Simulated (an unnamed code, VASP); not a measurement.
**Two plane-wave programs on LuBeSi4**

Contents of INCAR:

```
SYSTEM = LuBeSi4
PREC = Accurate
ENCUT = 600
EDIFF = 1E-6
ISMEAR = 0
SIGMA = 0.1
LREAL = .False.
LASPH = .True.
NELM = 100
ALGO = Normal
ISIF = 3
LWAVE = .False.
LCHARG = .False.
GGA = PE
IBRION = 2
NSW = 90
EDIFFG = -0.04
```

Contents of KPOINTS:

```
Automatic mesh
0
Gamma
  6 6 2
  0 0 0
```

File POSCAR:

```
LuBeSi4
1.0
    4.1236800300      0.0000000000      0.0000000000
   -2.0618400200      3.5712116700      0.0000000000
    0.0000000000      0.0000000000      7.5865361400
Lu Be Si
1 1 4
Direct
    0.0000000000      0.0000000000      0.5000000000
    0.0000000000      0.0000000000      0.0000000000
    0.0000000000      0.0000000000      0.2107999200
    0.0000000000      0.0000000000      0.7892000800
    0.3333333300      0.6666666700      0.5000000000
    0.6666666700      0.3333333300      0.5000000000
```

Input for the unnamed code:

```yaml
crystal:
  lattice:
    - [4.12368003, 0.0, 0.0]
    - [-2.06184002, 3.57121167, 0.0]
    - [0.0, 0.0, 7.58653614]
  atoms:
    - { symbol: Lu, position: [0.0, 0.0, 0.5] }
    - { symbol: Be, position: [0.0, 0.0, 0.0] }
    - { symbol: Si, position: [0.0, 0.0, 0.21079992] }
    - { symbol: Si, position: [0.0, 0.0, 0.78920008] }
    - { symbol: Si, position: [0.33333333, 0.66666667, 0.5] }
    - { symbol: Si, position: [0.66666667, 0.33333333, 0.5] }
basis:
  ecutwfc: 420
kpoints:
  mp_grid: { grid: [6, 6, 2] }
hamiltonian:
  xc: pbe
scf:
  occupations: { method: gaussian, width: 0.1 }
  lower_state_search: "off"
output:
  forces: true
  stress: true
  eigenvalues: true
relax:
  adjacent_minimum: "off"
  f_tol: 0.04
  max_steps: 70
  cell: { stress_tol: 0.4 }
```

Alike in both runs: task relaxation of cell and atoms; functional PBE; k mesh 6 × 6 × 2; occupations gaussian, width 0.1 eV; no spin polarisation.

```csv
,VASP,unnamed code
version,VASP 6.6.1,unnamed code
potentials or method,"VASP PAW PBE potentials, release 64 (Lu, Be, Si), cutoff 600 eV","scalar-relativistic, plane waves, PAW"
valence electrons in the cell,43,43
```

VASP gave:

- gap on the k mesh at the Fermi level, each at its own relaxed structure (eV): none
- relaxed volume (Å³/atom): 32.26
- relaxed length of the cell vector where the two differ most in proportion (Å): 4.848

Task: What did the unnamed code give for the same quantities?

Result: gap on the k mesh at the Fermi level, each at its own relaxed structure (eV): none; relaxed volume (Å³/atom): 32.09; relaxed length of the cell vector where the two differ most in proportion (Å): 4.830.

A gap of «none» marks a metal or a gap that the smearing closes.

The k mesh is coarse, so the values compare programs but aren't converged. Spin-orbit coupling is off throughout. Noted on VASP's run: the volume moved by over 15 %.

Time and hardware:

|  | unnamed code | VASP |
| --- | --- | --- |
| wall time | 28 s | not given |
| run on | 1 thread | 1 core |
| processor | Intel Xeon 6975P-C (Granite Rapids) | AMD EPYC 9R45 (Zen 5) |
| launch command | `dft run input.yaml --threads 1 --pin off --max-ram 2560MiB --backend cpu --events-out ev --progress --plain --runs-dir out` | `mpirun -np 1 vasp_std > vasp.out` |

Each time is that of a single run on a shared host, so it is rough. The unnamed code's time covers its whole relaxation, of 11 steps. The unnamed code was a development build.
